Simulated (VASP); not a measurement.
Input of a VASP 6.6.1 run:

INCAR

```
PREC = Accurate
ENCUT = 600
EDIFF = 1E-6
ISMEAR = 0
SIGMA = 0.1
LREAL = F
LASPH = T
NELM = 80
ALGO = Fast
ISIF = 4
LWAVE = F
LCHARG = F
GGA = PS
IVDW = 12
IBRION = 2
NSW = 50
EDIFFG = -0.01
```

The input KPOINTS:

```
regular mesh
0
Gamma
  18 18 6
```

The input POSCAR:

```
Al
1.0
    2.7439365484      0.0000000000      0.0000000000
   -1.3719682742      2.3763187573      0.0000000000
    0.0000000000      0.0000000000      9.0051668187
Al
4
Direct
    0.0000000000      0.0000000000      0.0000000000
    0.3333333333      0.6666666667      0.2500000000
    0.0000000000      0.0000000000      0.5000000000
    0.6666666667      0.3333333333      0.7500000000
```

Potentials or basis: VASP PAW PBE potentials, release 64 (Al).

Command:

```sh
$ cat potpaw_PBE.64/Al/POTCAR > POTCAR
$ mpirun -np 1 vasp_std > vasp.out
```

(1) Predict the dispersion energy per atom.

(2) Predict the band gap on the k mesh.

## Answers

(1) -0.357 eV.

(2) zero (bands 6 and 7 overlap by 5.69 eV).

Run time: the PBEsol+D3(BJ) cell relaxation behind this (4 atoms in its input) took 29 s of wall time on one MPI rank of Intel Xeon 6975P-C (Granite Rapids). The host was shared, so the time is rough.
